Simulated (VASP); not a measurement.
# Ce (P6_3/mmc) in VASP: further runs

Runs on Ce. Level: PBE. Tasks: single point, relaxation of cell and atoms.

Program: VASP 6.6.1. These are calculated values, not measurements. Logs are shortened: lines on timing, memory, paths and dates and some standing lists are left out, and cuts for length are marked.

## 1. The cell of the first run

It takes space group P6_3/mmc (No. 194, hexagonal). Conventional cell: a = 3.355 Å, b = 3.355 Å, c = 11.089 Å, α = 90.00°, β = 90.00°, γ = 120.00°. Ce (site symmetry -3m) has 12 Ce at 3.36 to 3.38 Å within 4.4 Å. Within 4.4 Å of Ce (site symmetry -6m2) lie 12 Ce at 3.36 to 3.38 Å.

This isn't the form of Ce at room conditions, which is fcc.

## 2. Single point, PBE, collinear spin, ferromagnetic start

Input file INCAR:

```
SYSTEM = Ce
PREC = Accurate ; ENCUT = 520
EDIFF = 1E-7 ; ISMEAR = 0
SIGMA = 0.05 ; LREAL = .FALSE.
LASPH = .TRUE. ; NELM = 150
ALGO = Normal ; ISIF = 2
LWAVE = .FALSE. ; LCHARG = .FALSE.
ISPIN = 2 ; MAGMOM = 1 1 1 1
LORBIT = 11 ; LMAXMIX = 6
GGA = PE ; NBANDS = 36
```

Input file KPOINTS:

```
Automatic mesh
0
G
  6 6 2
  0 0 0
```

Input file POSCAR:

```
Ce
1.0
    3.3551579411      0.0000000000      0.0000000000
   -1.6775789705      2.9056520107      0.0000000000
    0.0000000000      0.0000000000     11.0888984020
Ce
4
Direct
    0.0000000000      0.0000000000      0.0000000000
    0.0000000000      0.0000000000      0.5000000000
    0.3333333333      0.6666666667      0.2500000000
    0.6666666667      0.3333333333      0.7500000000
```

Potentials or basis: VASP PAW PBE potentials, release 64 (Ce).

Started as:

```bash
cat potpaw_PBE.64/Ce/POTCAR > POTCAR
mpirun -np 1 vasp_std > vasp.out
```

OUTCAR:

```text
SYSTEM = Ce
   PREC = Accurate
   ENCUT = 520
   EDIFF = 1E-7
   ISMEAR = 0
   LREAL = .FALSE.
   LASPH = .TRUE.
   NELM = 150
   ISIF = 2
   ISPIN = 2
   LORBIT = 11
   GGA = PE

 ion  position               nearest neighbor table
   1  0.000  0.000  0.000-
   2  0.000  0.000  0.500-
   3  0.333  0.667  0.250-
   4  0.667  0.333  0.750-

  LATTYP: Found a hexagonal cell.
 ALAT       =     3.3551579411
 C/A-ratio  =     3.3050302241

  Lattice vectors:

 A1 = (   3.3551579411,   0.0000000000,   0.0000000000)
 A2 = (  -1.6775789705,   2.9056520107,   0.0000000000)
 A3 = (   0.0000000000,   0.0000000000,  11.0888984020)

Analysis of symmetry for initial positions (statically):
=====================================================================
 Subroutine PRICEL returns:
 Original cell was already a primitive cell.

 Routine SETGRP: Setting up the symmetry group for a
 hexagonal supercell.

 Subroutine GETGRP returns: Found 24 space group operations
 (whereof 12 operations were pure point group operations)
 out of a pool of 24 trial point group operations.

The static configuration has the point symmetry D_3d.
 The point group associated with its full space group is D_6h.

Analysis of symmetry for dynamics (positions and initial velocities):
=====================================================================
 Subroutine PRICEL returns:
 Original cell was already a primitive cell.

 Routine SETGRP: Setting up the symmetry group for a
 hexagonal supercell.

 Subroutine GETGRP returns: Found 24 space group operations
 (whereof 12 operations were pure point group operations)
 out of a pool of 24 trial point group operations.

The dynamic configuration has the point symmetry D_3d.
 The point group associated with its full space group is D_6h.

Analysis of structural, dynamic, and magnetic symmetry:
=====================================================================
 Subroutine PRICEL returns:
 Original cell was already a primitive cell.

 Routine SETGRP: Setting up the symmetry group for a
 hexagonal supercell.

 Subroutine GETGRP returns: Found 24 space group operations
 (whereof 12 operations were pure point group operations)
 out of a pool of 24 trial point group operations.

The overall configuration has the point symmetry D_3d.
 The point group associated with its full space group is D_6h.

 Subroutine INISYM returns: Found 24 space group operations
 (whereof 12 operations are pure point group operations),
 and found     1 'primitive' translations

----------------------------------------------------------------------------------------

                                     Primitive cell

  volume of cell :     108.1048

  direct lattice vectors                    reciprocal lattice vectors
     3.355157941  0.000000000  0.000000000     0.298048562  0.172078418  0.000000000
    -1.677578970  2.905652011  0.000000000     0.000000000  0.344156835  0.000000000
     0.000000000  0.000000000 11.088898402     0.000000000  0.000000000  0.090180283

  length of vectors
     3.355157941  3.355157941 11.088898402     0.344156835  0.344156835  0.090180283

  position of ions in fractional coordinates (direct lattice)
     0.000000000  0.000000000  0.000000000
     0.000000000  0.000000000  0.500000000
     0.333333333  0.666666667  0.250000000
     0.666666667  0.333333333  0.750000000

  ion indices of the primitive-cell ions
   primitive index   ion index
                 1           1
                 2           2
                 3           3
                 4           4

----------------------------------------------------------------------------------------

 KPOINTS: Automatic mesh

Automatic generation of k-mesh.
 Grid dimensions read from file:
 generate k-points for:    6    6    2

 Generating k-lattice:

  Cartesian coordinates                     Fractional coordinates (reciprocal lattice)
     0.049674760  0.028679736  0.000000000     0.166666667  0.000000000  0.000000000
     0.000000000  0.057359473  0.000000000     0.000000000  0.166666667  0.000000000
     0.000000000  0.000000000  0.045090142     0.000000000  0.000000000  0.500000000

  Length of vectors
     0.057359473  0.057359473  0.045090142

  Shift w.r.t. Gamma in fractional coordinates (k-lattice)
     0.000000000  0.000000000  0.000000000

 Subroutine IBZKPT returns following result:
 ===========================================

 Found     14 irreducible k-points:

 Following reciprocal coordinates:
            Coordinates               Weight
  0.000000  0.000000  0.000000      1.000000
  0.166667  0.000000  0.000000      6.000000
  0.333333 -0.000000  0.000000      6.000000
  0.500000 -0.000000  0.000000      3.000000
  0.166667  0.166667  0.000000      6.000000
  0.333333  0.166667  0.000000     12.000000
  0.333333  0.333333  0.000000      2.000000
  0.000000  0.000000  0.500000      1.000000
  0.166667  0.000000  0.500000      6.000000
  0.333333 -0.000000  0.500000      6.000000
  0.500000 -0.000000  0.500000      3.000000
  0.166667  0.166667  0.500000      6.000000
  0.333333  0.166667  0.500000     12.000000
  0.333333  0.333333  0.500000      2.000000
   k-points           NKPTS =     14   k-points in BZ     NKDIM =     14   number of bands    NBANDS=     36
   number of dos      NEDOS =    301   number of ions     NIONS =      4
   total plane-waves  NPLWV =  65856
   dimension x,y,z NGX =    28 NGY =   28 NGZ =   84
   dimension x,y,z NGXF=    56 NGYF=   56 NGZF=  168
   ions per type =               4
   NGX,Y,Z   is equivalent  to a cutoff of  13.87, 13.87, 12.59 a.u.
   NGXF,Y,Z  is equivalent  to a cutoff of  27.75, 27.75, 25.19 a.u.
 SYSTEM =  Ce
   PREC   = accura    normal or accurate (medium, high low for compatibility)
   ISTART =      0    job   : 0-new  1-cont  2-samecut
   ICHARG =      2    charge: 1-file 2-atom 10-const
   ISPIN  =      2    spin polarized calculation?
   LNONCOLLINEAR =      F non collinear calculations
   LSORBIT =      F    spin-orbit coupling
   LASPH  =      T    aspherical Exc in radial PAW
   ENCUT  =  520.0 eV  38.22 Ry    6.18 a.u.   6.24  6.24 20.62*2*pi/ulx,y,z
   NELM   =    150;   NELMIN=  2; NELMDL= -5     # of ELM steps
   EDIFF  = 0.1E-06   stopping-criterion for ELM
   LREAL  =      F    real-space projection
   EDIFFG = 0.1E-05   stopping-criterion for IOM
   NSW    =      0    number of steps for IOM
   IBRION =     -1    ionic relax: 0-MD 1-quasi-New 2-CG
   NFREE  =      0    steps in history (QN), initial steepest desc. (CG)
   ISIF   =      2    stress and relaxation
   ISYM   =      2    0-nonsym 1-usesym 2-fastsym
   POTIM  = 0.5000    time-step for ionic-motion
   TEBEG  =    0.0;   TEEND  =   0.0 temperature during run
   PSTRESS=    0.0 pullay stress
   NELECT =      48.0000    total number of electrons
   NUPDOWN=      -1.0000    fix difference up-down
   EMIN   =  10.00;   EMAX   =-10.00  energy-range for DOS
   EFERMI =   0.00;   METHOD = LEGACY
   ISMEAR =     0;   SIGMA  =   0.05  broadening in eV -4-tet -1-fermi 0-gaus
   EFERMI_NEDOS =   21; number of points for ismear=-14 and -15
   IALGO  =     38    algorithm
   IMIX   =      4    mixing-type and parameters
     AMIX     =   0.40;   BMIX     =  1.00
     AMIX_MAG =   1.60;   BMIX_MAG =  1.00
  volume/ion in A,a.u.               =      27.03       182.38
  Fermi-wavevector in a.u.,A,eV,Ry     =   1.248936  2.360147 21.222934  1.559842
  Thomas-Fermi vector in A             =   2.383000
   LORBIT       =     11    0 simple, 1 ext, 2 COOP (PROOUT), +10 PAW based schemes
   GGA     = PE    functional components
   LHFCALC =     F    Hartree Fock is set to
   AEXX    =    0.0000 exact exchange contribution
   IVDW    =     0    specifies the selected vdW correction
   LEPSILON=     F    determine dielectric tensor
   LRPA    =     F    only Hartree local field effects (RPA)
 spin polarized calculation
 Gauss-broadening in eV      SIGMA  =   0.05
  energy-cutoff  :      520.00
  volume of cell :      108.10
 maximum number of plane-waves:      2925
 NGX is ok and might be reduce to    28

 number of electron      47.9999998 magnetization       0.0014854

 number of electron      47.9999998 magnetization      -0.0003413

 Free energy of the ion-electron system (eV)
  ---------------------------------------------------
  ext. energy  EPLUGINS =         0.00000000
  ---------------------------------------------------
  free energy    TOTEN  =       -23.57950062 eV

  energy without entropy =      -23.56369857  energy(sigma->0) =      -23.57159959

 E-fermi :   9.1731     XC(G=0): -11.1877

 val. band max:        9.1627645388   @ k =   0.0000   0.0000   0.5000
 cond. band min:       9.1826157827   @ k =   0.0000   0.0000   0.0000
 fundamental gap:      0.0198512440
 Fermi energy:         9.1730805228

 spin component 1

 k-point     1 :       0.0000    0.0000    0.0000
  band No.  band energies     occupation
      1     -25.5563      1.00000
      2     -25.3370      1.00000
      3     -25.3223      1.00000
      4     -25.0869      1.00000
      5      -9.5032      1.00000
      6      -8.2977      1.00000
[... 28 lines left out ...]
     35       9.7033      0.00000
     36       9.8074      0.00000

 k-point     2 :       0.1667    0.0000    0.0000
  band No.  band energies     occupation
      1     -25.4497      1.00000
      2     -25.2535      1.00000
      3     -25.2389      1.00000
      4     -25.0302      1.00000
      5      -9.2942      1.00000
      6      -8.3718      1.00000
[... 28 lines left out ...]
     35       9.7753      0.00000
     36       9.8292      0.00000
[... 427 lines left out ...]
     35       9.8266      0.00000
     36       9.8267      0.00000

 k-point    14 :       0.3333    0.3333    0.5000
  band No.  band energies     occupation
      1     -24.9459      1.00000
      2     -24.9459      1.00000
      3     -24.9309      1.00000
      4     -24.9309      1.00000
      5      -8.9405      1.00000
      6      -8.9405      1.00000
[... 28 lines left out ...]
     35       9.7674      0.00000
     36       9.7674      0.00000
 Fermi energy:         9.1730805228

 spin component 2

 k-point     1 :       0.0000    0.0000    0.0000
  band No.  band energies     occupation
      1     -25.5563      1.00000
      2     -25.3371      1.00000
      3     -25.3223      1.00000
      4     -25.0869      1.00000
      5      -9.5032      1.00000
      6      -8.2978      1.00000
[... 28 lines left out ...]
     35       9.7033      0.00000
     36       9.8073      0.00000

 k-point     2 :       0.1667    0.0000    0.0000
  band No.  band energies     occupation
      1     -25.4497      1.00000
      2     -25.2536      1.00000
      3     -25.2390      1.00000
      4     -25.0302      1.00000
      5      -9.2943      1.00000
      6      -8.3718      1.00000
[... 28 lines left out ...]
     35       9.7754      0.00000
     36       9.8258      0.00000
[... 427 lines left out ...]
     35       9.8266      0.00000
     36       9.8266      0.00000

 k-point    14 :       0.3333    0.3333    0.5000
  band No.  band energies     occupation
      1     -24.9459      1.00000
      2     -24.9459      1.00000
      3     -24.9310      1.00000
      4     -24.9310      1.00000
      5      -8.9405      1.00000
      6      -8.9405      1.00000
[... 28 lines left out ...]
     35       9.7674      0.00000
     36       9.7674      0.00000

------------------------ aborting loop because EDIFF is reached ----------------------------------------

  FORCE on cell =-STRESS in cart. coord.  units (eV):
  Direction    XX          YY          ZZ          XY          YZ          ZX
  --------------------------------------------------------------------------------------
  -------------------------------------------------------------------------------------
  Total       -0.0508671     -0.0508671     -0.2139673     -0.0000000      0.0000000      0.0000000
  in kB       -0.7538810     -0.7538810     -3.1711224     -0.0000000      0.0000000      0.0000000
  external PRESSURE =      -1.5596281 kB  Pullay stress =       0.0000000 kB

 VOLUME and BASIS-vectors are now :
 -----------------------------------------------------------------------------
  energy-cutoff  :      520.00
  volume of cell :      108.10
      direct lattice vectors                 reciprocal lattice vectors
     3.355157941  0.000000000  0.000000000     0.298048562  0.172078418  0.000000000
    -1.677578970  2.905652011  0.000000000     0.000000000  0.344156835  0.000000000
     0.000000000  0.000000000 11.088898402     0.000000000  0.000000000  0.090180283

 POSITION                                       TOTAL-FORCE (eV/Angst)
 -----------------------------------------------------------------------------------
      0.00000      0.00000      0.00000         0.000000      0.000000      0.000000
      0.00000      0.00000      5.54445        -0.000000      0.000000      0.000000
     -0.00000      1.93710      2.77222         0.000000      0.000000      0.000000
      1.67758      0.96855      8.31667        -0.000000     -0.000000     -0.000000
 -----------------------------------------------------------------------------------
    total drift:                                0.000000     -0.000000      0.000000

  FREE ENERGIE OF THE ION-ELECTRON SYSTEM (eV)
  ---------------------------------------------------
  free  energy   TOTEN  =       -23.5795006169 eV

  energy  without entropy=      -23.5636985670  energy(sigma->0) =      -23.57159959

 total charge

# of ion       s       p       d       f       tot
--------------------------------------------------
    1        2.096   5.560   1.234   1.013   9.902
    2        2.096   5.560   1.234   1.013   9.902
    3        2.095   5.573   1.197   1.028   9.893
    4        2.095   5.573   1.197   1.028   9.893
--------------------------------------------------
tot          8.382  22.265   4.863   4.081  39.591

 magnetization (x)

# of ion       s       p       d       f       tot
--------------------------------------------------
    1        0.000   0.000  -0.000  -0.000  -0.000
    2        0.000   0.000  -0.000  -0.000  -0.000
    3       -0.000  -0.000  -0.000  -0.000  -0.000
    4       -0.000  -0.000  -0.000  -0.000  -0.000
--------------------------------------------------
tot         -0.000  -0.000  -0.000  -0.000  -0.000
```

It took 6.8 min on 1 thread of Intel Xeon Platinum 8488C (Sapphire Rapids), shared host; peak memory 0.34 GiB.

What came out:

- Free energy: -23.5795 eV
- Pressure: -0.2 GPa
- Band gap on the k mesh: zero (filled and empty bands overlap)
- Net moment: 0.00 μB per cell
- Valence electrons inside the program's atomic spheres: Ce 9.90, 9.89 (each value once)

Stress tensor (GPa, compression positive):
```
-0.08  0.00  0.00
 0.00 -0.08  0.00
 0.00  0.00 -0.32
```

Levels at points of the mesh, in eV from the Fermi level:
Spin up:
```
           k point  band 22  band 23  band 24  band 25  band 26  band 27
(0.00, 0.00, 0.00)    -0.15     0.01     0.06     0.17     0.21     0.42
(0.50, 0.00, 0.00)    -0.62    -0.51     0.01     0.13     0.21     0.42
(0.00, 0.00, 0.50)    -0.24    -0.01    -0.01     0.25     0.25     0.43
(0.50, 0.00, 0.50)    -1.55    -0.12    -0.12     0.29     0.29     0.48
```
Spin down:
```tsv
k point	band 21	band 22	band 23	band 24	band 25	band 26	band 27	band 28
(0.00, 0.00, 0.00)	-0.16	-0.15	0.01	0.06	0.17	0.21	0.42	0.42
(0.50, 0.00, 0.00)	-1.19	-0.62	-0.51	0.01	0.13	0.21	0.42	0.48
(0.00, 0.00, 0.50)	-0.24	-0.24	-0.01	-0.01	0.25	0.25	0.43	0.43
(0.50, 0.00, 0.50)	-1.55	-1.55	-0.12	-0.12	0.29	0.29	0.48	0.48
```

Caveat: the k points lie up to 0.36 Å⁻¹ apart; the magnetic or orbital state may not be the lowest; the moments typed at the start vanished in this run; spin-orbit coupling is left out, which moves the levels of the heavy elements; semilocal functionals describe open f shells poorly, which spoils levels, moments and volumes. The state reached can hang on the start; a lower one may exist.

## 3. Relaxation of cell and atoms, PBE, collinear spin, ferromagnetic start

This run uses another cell than the first one, of 34.35 Å³/atom.

Input file INCAR:

```
PREC     = Accurate       # precision mode
ENCUT    = 600            # plane-wave cutoff, eV
EDIFF    = 1E-7           # SCF threshold, eV
ISMEAR   = 0              # smearing method
SIGMA    = 0.05           # smearing width, eV
LREAL    = False          # projectors in reciprocal space
LASPH    = True           # aspherical terms in the spheres
NELM     = 150            # most SCF steps
ALGO     = Normal         # electronic algorithm
ISIF     = 3              # what is computed and relaxed
LWAVE    = False          # write WAVECAR
LCHARG   = False          # write CHGCAR
ISPIN    = 2              # spin polarisation
MAGMOM   = 1 1 1 1        # initial moments
LORBIT   = 11             # projections on sites
LMAXMIX  = 6              # l up to which the mixer works
GGA      = PE             # functional
IBRION   = 2              # ionic algorithm
NSW      = 80             # ionic steps
EDIFFG   = -0.03          # ionic threshold
```

Input file KPOINTS:

```
Automatic mesh
0
Gamma
  6 6 2
```

Input file POSCAR:

```
Ce
1.0
    3.6669042769      0.0000000000      0.0000000000
   -1.8334521384      3.1756322570      0.0000000000
    0.0000000000      0.0000000000     11.7982888272
Ce
4
Direct
    0.0000000000      0.0000000000      0.0000000000
    0.0000000000      0.0000000000      0.5000000000
    0.3333333333      0.6666666667      0.2500000000
    0.6666666667      0.3333333333      0.7500000000
```

Potentials or basis: VASP PAW PBE potentials, release 64 (Ce).

Started as:

```bash
cat potpaw_PBE.64/Ce/POTCAR > POTCAR
mpirun -np 1 vasp_std > vasp.out
```

It took 42 min on 1 thread of Intel Xeon Platinum 8488C (Sapphire Rapids), shared host; peak memory 0.46 GiB.

It converged, with:

```yaml
Free_energy: -23.5869 eV
Relaxed_volume: 26.99 Å³/atom
Relaxed_cell: a = 3.357 Å, b = 3.357 Å, c = 11.060 Å, α = 90.00°, β = 90.00°, γ = 120.00°
Space_group_after_relaxing_to_0.1_Å: P6_3/mmc (No. 194)
Energy_gained_by_relaxing: 152.1 meV/atom
Ionic_steps: 7
Pressure_after_relaxing: 0.1 GPa
Band_gap_on_the_k_mesh: zero (filled and empty bands overlap)
Net_moment: 0.00 μB per cell
Valence_electrons_inside_the_program's_atomic_spheres: Ce 9.91, 9.90 (each value once)
```

Stress tensor (GPa, compression positive):
```
0.03 0.00 0.00
0.00 0.03 0.00
0.00 0.00 0.10
```

The path:
```csv
step,energy change (eV),largest force (eV/Å),pressure (GPa),volume (Å³)
1,0.0000,0.0000,-4.79,137.39
2,-0.5248,0.0000,-2.56,117.96
3,-0.5911,0.0000,-1.19,112.43
4,-0.5620,0.0000,2.32,101.91
5,-0.6073,0.0000,-0.04,108.45
6,-0.6071,0.0000,0.13,107.92
7,-0.6082,0.0000,0.05,107.95
```

Final structure:
```
Ce
1.0
     3.35712    0.00000    0.00000
    -1.67856    2.90735    0.00000
     0.00000    0.00000   11.06048
Ce
4
Direct
  0.00000 0.00000 0.00000
  0.00000 0.00000 0.50000
  0.33333 0.66667 0.25000
  0.66667 0.33333 0.75000
```

Levels at points of the mesh, in eV from the Fermi level:
Spin up:
```tsv
k point	band 22	band 23	band 24	band 25	band 26	band 27
(0.00, 0.00, 0.00)	-0.15	0.01	0.06	0.17	0.22	0.42
(0.50, 0.00, 0.00)	-0.61	-0.50	0.02	0.13	0.21	0.42
(0.00, 0.00, 0.50)	-0.25	-0.01	-0.01	0.26	0.26	0.43
(0.50, 0.00, 0.50)	-1.55	-0.12	-0.12	0.30	0.30	0.48
```
Spin down:
| k point | band 21 | band 22 | band 23 | band 24 | band 25 | band 26 | band 27 | band 28 |
| --- | --- | --- | --- | --- | --- | --- | --- | --- |
| (0.00, 0.00, 0.00) | -0.16 | -0.15 | 0.01 | 0.06 | 0.17 | 0.22 | 0.42 | 0.42 |
| (0.50, 0.00, 0.00) | -1.19 | -0.61 | -0.50 | 0.02 | 0.13 | 0.21 | 0.42 | 0.48 |
| (0.00, 0.00, 0.50) | -0.25 | -0.25 | -0.01 | -0.01 | 0.26 | 0.26 | 0.43 | 0.43 |
| (0.50, 0.00, 0.50) | -1.55 | -1.55 | -0.12 | -0.12 | 0.30 | 0.30 | 0.48 | 0.48 |

Caveat: the magnetic or orbital state may not be the lowest; the volume moved by over 15 % at a fixed basis, so the end points are rough; the moments typed at the start vanished in this run; spin-orbit coupling is left out, which moves the levels of the heavy elements; semilocal functionals describe open f shells poorly, which spoils levels, moments and volumes. The state reached can hang on the start; a lower one may exist.

The gap in the log of VASP goes by the Fermi energy; the results here count the filled bands.